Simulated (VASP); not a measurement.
# Be2CuGe2 (P4/nmm) in VASP: single point with PBE

Aim: the single point of Be2CuGe2 with PBE.

Everything below comes from runs of VASP 6.6.1. Logs are shortened: lines on timing, memory, paths and dates and some standing lists are left out, and cuts for length are marked.

## (1) The cell of the first run

Symmetry: P4/nmm, No. 129, tetragonal system. The conventional cell has a = 3.738 Å, b = 3.738 Å, c = 9.224 Å, α = 90.00°, β = 90.00°, γ = 90.00°. Within 2.9 Å of Ge (site symmetry 4mm) lie 5 Be at 2.23 to 2.40 Å and 4 Cu at 2.86 Å. Within 2.8 Å of Ge (site symmetry -4m2) lie 4 Be at 2.12 Å and 4 Ge at 2.64 Å. Within 3.8 Å of Cu (site symmetry 4mm) lie 9 Ge at 2.86 to 3.51 Å and 9 Be at 2.95 to 3.31 Å and 4 Cu at 3.74 Å. Within 2.8 Å of Be (site symmetry 4mm) lie 5 Ge at 2.12 to 2.40 Å. Be (site symmetry -4m2) has 4 Ge at 2.23 Å and 4 Be at 2.64 Å and 4 Cu at 2.96 Å within 3.0 Å.

## (2) Single point, PBE

Contents of INCAR:

```
PREC = Accurate
ENCUT = 520
EDIFF = 1E-7
ISMEAR = -1
SIGMA = 0.1
LREAL = False
LASPH = True
NELM = 60
ALGO = Normal
ISIF = 2
LWAVE = False
LCHARG = True
GGA = PE
LELF = True
LVHAR = True
NBANDS = 54
```

Contents of KPOINTS:

```
Automatic mesh
0
Gamma
  9 9 4
```

Contents of POSCAR:

```
Be2CuGe2
1.0
    3.7381310000      0.0000000000      0.0000000000
    0.0000000000      3.7381310000      0.0000000000
    0.0000000000      0.0000000000      9.2244440000
Ge Cu Be
4 2 4
Direct
    0.2500000000      0.2500000000      0.3680000000
    0.7500000000      0.7500000000      0.6320000000
    0.7500000000      0.2500000000      0.0000000000
    0.2500000000      0.7500000000      0.0000000000
    0.2500000000      0.2500000000      0.7490000000
    0.7500000000      0.7500000000      0.2510000000
    0.2500000000      0.2500000000      0.1080000000
    0.7500000000      0.7500000000      0.8920000000
    0.7500000000      0.2500000000      0.5000000000
    0.2500000000      0.7500000000      0.5000000000
```

Potentials or basis: VASP PAW PBE potentials, release 64 (Ge_d, Cu, Be).

The run is started by

```sh
> cat potpaw_PBE.64/Ge_d/POTCAR potpaw_PBE.64/Cu/POTCAR potpaw_PBE.64/Be/POTCAR > POTCAR
> mpirun -np 1 vasp_std > vasp.out
```

OUTCAR:

```text
PREC = Accurate
   ENCUT = 520
   EDIFF = 1E-7
   ISMEAR = -1
   LREAL = False
   LASPH = True
   NELM = 60
   ISIF = 2
   GGA = PE

 ion  position               nearest neighbor table
   1  0.250  0.250  0.368-   9 2.23  10 2.23  10 2.23   9 2.23   7 2.40   6 2.86   6 2.86   6 2.86
                             6 2.86
   2  0.750  0.750  0.632-   9 2.23  10 2.23   9 2.23  10 2.23   8 2.40   5 2.86   5 2.86   5 2.86
                             5 2.86
   3  0.750  0.250  0.000-   7 2.12   8 2.12   8 2.12   7 2.12   4 2.64   4 2.64   4 2.64   4 2.64

   4  0.250  0.750  0.000-   7 2.12   8 2.12   7 2.12   8 2.12   3 2.64   3 2.64   3 2.64   3 2.64

   5  0.250  0.250  0.749-   2 2.86   2 2.86   2 2.86   2 2.86
   6  0.750  0.750  0.251-   1 2.86   1 2.86   1 2.86   1 2.86
   7  0.250  0.250  0.108-   3 2.12   4 2.12   4 2.12   3 2.12   1 2.40
   8  0.750  0.750  0.892-   3 2.12   4 2.12   3 2.12   4 2.12   2 2.40
   9  0.750  0.250  0.500-   1 2.23   2 2.23   2 2.23   1 2.23
  10  0.250  0.750  0.500-   1 2.23   2 2.23   1 2.23   2 2.23

  LATTYP: Found a simple tetragonal cell.
 ALAT       =     3.7381310000
 C/A-ratio  =     2.4676620482

  Lattice vectors:

 A1 = (   3.7381310000,   0.0000000000,   0.0000000000)
 A2 = (   0.0000000000,   3.7381310000,   0.0000000000)
 A3 = (   0.0000000000,   0.0000000000,   9.2244440000)

Analysis of symmetry for initial positions (statically):
=====================================================================
 Subroutine PRICEL returns:
 Original cell was already a primitive cell.

 Routine SETGRP: Setting up the symmetry group for a
 simple tetragonal supercell.

 Subroutine GETGRP returns: Found 16 space group operations
 (whereof  4 operations were pure point group operations)
 out of a pool of 16 trial point group operations.

The static configuration has the point symmetry C_2h.
 The point group associated with its full space group is D_4h.

Analysis of symmetry for dynamics (positions and initial velocities):
=====================================================================
 Subroutine PRICEL returns:
 Original cell was already a primitive cell.

 Routine SETGRP: Setting up the symmetry group for a
 simple tetragonal supercell.

 Subroutine GETGRP returns: Found 16 space group operations
 (whereof  4 operations were pure point group operations)
 out of a pool of 16 trial point group operations.

The dynamic configuration has the point symmetry C_2h.
 The point group associated with its full space group is D_4h.

 Subroutine INISYM returns: Found 16 space group operations
 (whereof  4 operations are pure point group operations),
 and found     1 'primitive' translations

----------------------------------------------------------------------------------------

                                     Primitive cell

  volume of cell :     128.8989

  direct lattice vectors                    reciprocal lattice vectors
     3.738131000  0.000000000  0.000000000     0.267513364  0.000000000  0.000000000
     0.000000000  3.738131000  0.000000000     0.000000000  0.267513364  0.000000000
     0.000000000  0.000000000  9.224444000     0.000000000  0.000000000  0.108407618

  length of vectors
     3.738131000  3.738131000  9.224444000     0.267513364  0.267513364  0.108407618

  position of ions in fractional coordinates (direct lattice)
     0.250000000  0.250000000  0.368000000
     0.750000000  0.750000000  0.632000000
     0.750000000  0.250000000  0.000000000
     0.250000000  0.750000000  0.000000000
     0.250000000  0.250000000  0.749000000
     0.750000000  0.750000000  0.251000000
     0.250000000  0.250000000  0.108000000
     0.750000000  0.750000000  0.892000000
     0.750000000  0.250000000  0.500000000
     0.250000000  0.750000000  0.500000000

  ion indices of the primitive-cell ions
   primitive index   ion index
                 1           1
                 2           2
                 3           3
                 4           4
                 5           5
                 6           6
                 7           7
                 8           8
                 9           9
                10          10

----------------------------------------------------------------------------------------

 KPOINTS: Automatic mesh

Automatic generation of k-mesh.
 Grid dimensions read from file:
 generate k-points for:    9    9    4

 Generating k-lattice:

  Cartesian coordinates                     Fractional coordinates (reciprocal lattice)
     0.029723707  0.000000000  0.000000000     0.111111111  0.000000000  0.000000000
     0.000000000  0.029723707  0.000000000     0.000000000  0.111111111  0.000000000
     0.000000000  0.000000000  0.027101904     0.000000000  0.000000000  0.250000000

  Length of vectors
     0.029723707  0.029723707  0.027101904

  Shift w.r.t. Gamma in fractional coordinates (k-lattice)
     0.000000000  0.000000000  0.000000000

 Subroutine IBZKPT returns following result:
 ===========================================

 Found     45 irreducible k-points:

 Following reciprocal coordinates:
            Coordinates               Weight
  0.000000  0.000000  0.000000      1.000000
  0.111111  0.000000  0.000000      4.000000
  0.222222  0.000000  0.000000      4.000000
  0.333333  0.000000  0.000000      4.000000
  0.444444  0.000000  0.000000      4.000000
  0.111111  0.111111  0.000000      4.000000
[... 16 lines left out ...]
  0.333333  0.111111  0.250000     16.000000
  0.444444  0.111111  0.250000     16.000000
 [... further k-points ...]
   k-points           NKPTS =     45   k-points in BZ     NKDIM =     45   number of bands    NBANDS=     54
   number of dos      NEDOS =    301   number of ions     NIONS =     10
   total plane-waves  NPLWV =  54880
   dimension x,y,z NGX =    28 NGY =   28 NGZ =   70
   dimension x,y,z NGXF=    56 NGYF=   56 NGZF=  140
   ions per type =               4   2   4
   NGX,Y,Z   is equivalent  to a cutoff of  12.45, 12.45, 12.62 a.u.
   NGXF,Y,Z  is equivalent  to a cutoff of  24.90, 24.90, 25.23 a.u.
 SYSTEM =  unknown system
   PREC   = accura    normal or accurate (medium, high low for compatibility)
   ISTART =      0    job   : 0-new  1-cont  2-samecut
   ICHARG =      2    charge: 1-file 2-atom 10-const
   ISPIN  =      1    spin polarized calculation?
   LNONCOLLINEAR =      F non collinear calculations
   LSORBIT =      F    spin-orbit coupling
   LASPH  =      T    aspherical Exc in radial PAW
   ENCUT  =  520.0 eV  38.22 Ry    6.18 a.u.   6.95  6.95 17.15*2*pi/ulx,y,z
   NELM   =     60;   NELMIN=  2; NELMDL= -5     # of ELM steps
   EDIFF  = 0.1E-06   stopping-criterion for ELM
   LREAL  =      F    real-space projection
   EDIFFG = 0.1E-05   stopping-criterion for IOM
   NSW    =      0    number of steps for IOM
   IBRION =     -1    ionic relax: 0-MD 1-quasi-New 2-CG
   NFREE  =      0    steps in history (QN), initial steepest desc. (CG)
   ISIF   =      2    stress and relaxation
   ISYM   =      2    0-nonsym 1-usesym 2-fastsym
   POTIM  = 0.5000    time-step for ionic-motion
   TEBEG  =    0.0;   TEEND  =   0.0 temperature during run
   PSTRESS=    0.0 pullay stress
   NELECT =      86.0000    total number of electrons
   NUPDOWN=      -1.0000    fix difference up-down
   EMIN   =  10.00;   EMAX   =-10.00  energy-range for DOS
   EFERMI =   0.00;   METHOD = LEGACY
   ISMEAR =    -1;   SIGMA  =   0.10  broadening in eV -4-tet -1-fermi 0-gaus
   EFERMI_NEDOS =   21; number of points for ismear=-14 and -15
   IALGO  =     38    algorithm
   IMIX   =      4    mixing-type and parameters
     AMIX     =   0.40;   BMIX     =  1.00
     AMIX_MAG =   1.60;   BMIX_MAG =  1.00
  volume/ion in A,a.u.               =      12.89        86.99
  Fermi-wavevector in a.u.,A,eV,Ry     =   1.430511  2.703274 27.842446  2.046362
  Thomas-Fermi vector in A             =   2.550348
   LORBIT       =      0    0 simple, 1 ext, 2 COOP (PROOUT), +10 PAW based schemes
   GGA     = PE    functional components
   LHFCALC =     F    Hartree Fock is set to
   AEXX    =    0.0000 exact exchange contribution
   IVDW    =     0    specifies the selected vdW correction
   LEPSILON=     F    determine dielectric tensor
   LRPA    =     F    only Hartree local field effects (RPA)
 non-spin polarized calculation
  energy-cutoff  :      520.00
  volume of cell :      128.90
 maximum number of plane-waves:      3498
 NGX is ok and might be reduce to    28

 number of electron      85.9999981 magnetization

 Free energy of the ion-electron system (eV)
  ---------------------------------------------------
  ext. energy  EPLUGINS =         0.00000000
  ---------------------------------------------------
  free energy    TOTEN  =       -33.98062198 eV

  energy without entropy =      -33.84419752  energy(sigma->0) =      -33.91240975

 E-fermi :   6.9298     XC(G=0): -11.3570

 val. band max:        6.9281898241   @ k =   0.4444   0.1111   0.2500
 cond. band min:       6.9398977106   @ k =   0.1111   0.1111   0.2500
 fundamental gap:      0.0117078865
 Fermi energy:         6.9298086188

 k-point     1 :       0.0000    0.0000    0.0000
  band No.  band energies     occupation
      1     -18.0229      2.00000
      2     -17.9836      2.00000
      3     -17.8369      2.00000
      4     -17.8234      2.00000
      5     -17.8234      2.00000
      6     -17.7413      2.00000
[... 46 lines left out ...]
     53      12.7365      0.00000
     54      12.7366      0.00000

 k-point     2 :       0.1111    0.0000    0.0000
  band No.  band energies     occupation
      1     -18.0115      2.00000
      2     -17.9751      2.00000
      3     -17.8306      2.00000
      4     -17.8205      2.00000
      5     -17.8203      2.00000
      6     -17.7471      2.00000
[... 46 lines left out ...]
     53      12.2309      0.00000
     54      12.3524      0.00000

 k-point     3 :       0.2222    0.0000    0.0000
  band No.  band energies     occupation
      1     -17.9784      2.00000
      2     -17.9512      2.00000
      3     -17.8153      2.00000
      4     -17.8114      2.00000
      5     -17.8102      2.00000
      6     -17.7641      2.00000
[... 46 lines left out ...]
     53      12.3045      0.00000
     54      12.4380      0.00000
[... 1084 lines left out ...]
 k-point    23 :       0.3333    0.1111    0.2500
  band No.  band energies     occupation
      1     -17.9299      2.00000
      2     -17.9108      2.00000
      3     -17.8166      2.00000
      4     -17.7984      2.00000
      5     -17.7765      2.00000
      6     -17.7722      2.00000
[... 46 lines left out ...]
     53      12.2070      0.00000
     54      12.8853      0.00000

 k-point    24 :       0.4444    0.1111    0.2500
  band No.  band energies     occupation
      1     -17.8735      2.00000
      2     -17.8718      2.00000
      3     -17.8329      2.00000
      4     -17.8106      2.00000
      5     -17.8018      2.00000
      6     -17.7859      2.00000
[... 46 lines left out ...]
     53      12.4100      0.00000
     54      13.0455      0.00000

 [... further k-points ...]

------------------------ aborting loop because EDIFF is reached ----------------------------------------

  FORCE on cell =-STRESS in cart. coord.  units (eV):
  Direction    XX          YY          ZZ          XY          YZ          ZX
  --------------------------------------------------------------------------------------
  -------------------------------------------------------------------------------------
  Total       12.4891874     12.4891874     12.5141461      0.0000000     -0.0000000     -0.0000000
  in kB      155.2371042    155.2371042    155.5473333      0.0000000     -0.0000000     -0.0000000
  external PRESSURE =     155.3405139 kB  Pullay stress =       0.0000000 kB

 VOLUME and BASIS-vectors are now :
 -----------------------------------------------------------------------------
  energy-cutoff  :      520.00
  volume of cell :      128.90
      direct lattice vectors                 reciprocal lattice vectors
     3.738131000  0.000000000  0.000000000     0.267513364  0.000000000  0.000000000
     0.000000000  3.738131000  0.000000000     0.000000000  0.267513364  0.000000000
     0.000000000  0.000000000  9.224444000     0.000000000  0.000000000  0.108407618

 POSITION                                       TOTAL-FORCE (eV/Angst)
 -----------------------------------------------------------------------------------
      0.93453      0.93453      3.39460        -0.000000     -0.000000     -2.431840
      2.80360      2.80360      5.82985         0.000000      0.000000      2.431840
      2.80360      0.93453      0.00000        -0.000000     -0.000000     -0.000000
      0.93453      2.80360      0.00000         0.000000     -0.000000     -0.000000
      0.93453      0.93453      6.90911         0.000000      0.000000     -0.498476
      2.80360      2.80360      2.31534         0.000000      0.000000      0.498476
      0.93453      0.93453      0.99624         0.000000      0.000000      4.373383
      2.80360      2.80360      8.22820         0.000000      0.000000     -4.373383
      2.80360      0.93453      4.61222         0.000000      0.000000     -0.000000
      0.93453      2.80360      4.61222         0.000000      0.000000     -0.000000
 -----------------------------------------------------------------------------------
    total drift:                                0.000000      0.000000     -0.000000

  FREE ENERGIE OF THE ION-ELECTRON SYSTEM (eV)
  ---------------------------------------------------
  free  energy   TOTEN  =       -33.9806219824 eV

  energy  without entropy=      -33.8441975203  energy(sigma->0) =      -33.91240975
```

Run time: 6.3 min. Hardware: 1 thread of Intel Xeon (Emerald Rapids), shared host; peak memory 0.4 GiB.

What came out:

- Free energy: -33.9806 eV
- Pressure: 15.5 GPa
- Largest force: 4.373 eV/Å
- Band gap on the k mesh: zero (bands 43 and 44 overlap by 1.90 eV)

Forces on the atoms (eV/Å):
```
Ge   0.000  0.000 -2.432
Ge   0.000  0.000  2.432
Ge   0.000  0.000  0.000
Ge   0.000  0.000  0.000
Cu   0.000  0.000 -0.498
Cu   0.000  0.000  0.498
Be   0.000  0.000  4.373
Be   0.000  0.000 -4.373
Be   0.000  0.000  0.000
Be   0.000  0.000  0.000
```

Caveat: the cell stands under pressure; forces of over 1 eV/Å act on the atoms, so gaps and moduli don't describe the material at rest.
